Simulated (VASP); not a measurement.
A run of VASP 6.6.1 is set up as follows.

Contents of INCAR:

```
ALGO = Normal ; EDIFF = 1E-6
ENCUT = 500 ; GGA = PE
GGA_COMPAT = F ; ISIF = 2
ISMEAR = 0 ; LASPH = T
LCHARG = F ; LREAL = F
LWAVE = F ; NBANDS = 20
NELM = 120 ; PREC = Accurate
SIGMA = 0.01
```

The input KPOINTS:

```
k-points
0
Gamma
  2 2 2
```

The input POSCAR:

```
WS2
1.0
    1.5018290000      0.8670820000      5.8203810000
   -1.5018290000      0.8670820000      5.8203810000
    0.0000000000     -1.7341630000      5.8203810000
W S
1 2
Direct
    0.0044212452      0.0044212452      0.0044212452
    0.2477000000      0.2477000000      0.2477000000
    0.4190000000      0.4190000000      0.4190000000
```

Potentials or basis: VASP PAW PBE potentials, release 64 (W_sv, S).

Run with:

```bash
$ cat potpaw_PBE.64/W_sv/POTCAR potpaw_PBE.64/S/POTCAR > POTCAR
$ mpirun -np 1 vasp_std > vasp.out
```

Task: Estimate the largest force.

Result: 6.089 eV/Å.

Task: Predict the pressure.

Result: 46.2 GPa.

Task: Estimate the band gap on the k mesh.

Result: 2.04 eV, direct.

Stress tensor (GPa, compression positive):
```
42.89  0.00  0.00
 0.00 42.89  0.00
 0.00  0.00 52.89
```

Caveat: the k points lie up to 1.22 Å⁻¹ apart; spin-orbit coupling is left out, which moves the levels of the heavy elements; forces of over 1 eV/Å act on the atoms, so gaps and moduli don't describe the material at rest. A k mesh can miss the band edges.

Run time: the PBE single point behind this (3 atoms in its input) took 9.6 s of wall time on one MPI rank of Intel Xeon 6975P-C (Granite Rapids). The host was shared with other jobs.
